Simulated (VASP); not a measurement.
Input of a VASP 6.6.1 run:

INCAR

```
SYSTEM = Bi
PREC = Accurate
ENCUT = 400
EDIFF = 1E-8
ISMEAR = -1
SIGMA = 0.05
LREAL = .FALSE.
LASPH = .TRUE.
NELM = 120
ALGO = Normal
ISIF = 2
LWAVE = .FALSE.
LCHARG = .FALSE.
GGA = PE
LEFG = .TRUE.
NBANDS = 22
GGA_COMPAT = .FALSE.
```

KPOINTS

```
regular mesh
0
G
  8 8 8
  0 0 0
```

The input POSCAR:

```
Bi
1.0
    0.0000000000      3.4199518934      3.4199518934
    3.4199518934      0.0000000000      3.4199518934
    3.4199518934      3.4199518934      0.0000000000
Bi
2
Direct
   -0.1250000000     -0.1250000000     -0.1250000000
    0.1250000000      0.1250000000      0.1250000000
```

Potentials or basis: VASP PAW PBE potentials, release 64 (Bi_d).

The run is started by

```console
$ cat potpaw_PBE.64/Bi_d/POTCAR > POTCAR
$ mpirun -np 1 vasp_std > vasp.out
```

(1) Predict the band gap on the k mesh.

(2) Predict the pressure.

## Answers

(1) zero (bands 15 and 16 overlap by 1.46 eV).

(2) 8.4 GPa.

Caveat: the cell stands under pressure; spin-orbit coupling is left out, which moves the levels of the heavy elements.

Timing: the VASP run behind this (2 atoms in its input) took 38 s of wall time on one MPI rank of Intel Xeon (Emerald Rapids). The host was shared with other jobs.
